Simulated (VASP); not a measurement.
Wanted: the native input for a VASP 6.6.1 run.

```yaml
Task: single point
Functional: PBE
Potentials_or_basis: VASP PAW PBE potentials, release 64 (Be, Cd)
Cutoff: 600 eV
k_mesh: 8 × 8 × 8
Occupations: fermi-dirac, width 0.1 eV
Spin: no spin polarisation
Dipole_correction: no
Further_INCAR_settings: ALGO = Normal; EDIFF = 1e-06; NBANDS = 31
```

The structure of Be4Cd3 lies in POSCAR:

```
Be4Cd3
1.0
    5.0335304425      0.0000000000      0.0000000000
    0.0000000000      5.0335304425      0.0000000000
    0.0000000000      0.0000000000      5.0335304425
Be Cd
4 3
Direct
    0.5000000000      0.0000000000      0.0000000000
    0.0000000000      0.5000000000      0.0000000000
    0.0000000000      0.0000000000      0.5000000000
    0.5000000000      0.5000000000      0.5000000000
    0.0000000000      0.5000000000      0.5000000000
    0.5000000000      0.0000000000      0.5000000000
    0.5000000000      0.5000000000      0.0000000000
```

These files were run (other wordings do the same):

INCAR

```
PREC = Accurate
ENCUT = 600
EDIFF = 1E-6
ISMEAR = -1
SIGMA = 0.1
LREAL = False
LASPH = True
NELM = 120
ALGO = Normal
ISIF = 2
LWAVE = False
LCHARG = False
GGA = PE
NBANDS = 31
GGA_COMPAT = False
```

KPOINTS

```
regular mesh
0
Gamma
  8 8 8
```

Potentials or basis: VASP PAW PBE potentials, release 64 (Be, Cd).

Launch:

```console
$ cat potpaw_PBE.64/Be/POTCAR potpaw_PBE.64/Cd/POTCAR > POTCAR
$ mpirun -np 1 vasp_std > vasp.out
```

It gave:

- Pressure: 0.2 GPa
- Band gap on the k mesh: zero (bands 22 and 23 overlap by 1.26 eV)

Wall time 2.2 min on 1 thread of Intel Xeon 8481C, on a shared host, peak memory 0.32 GiB.
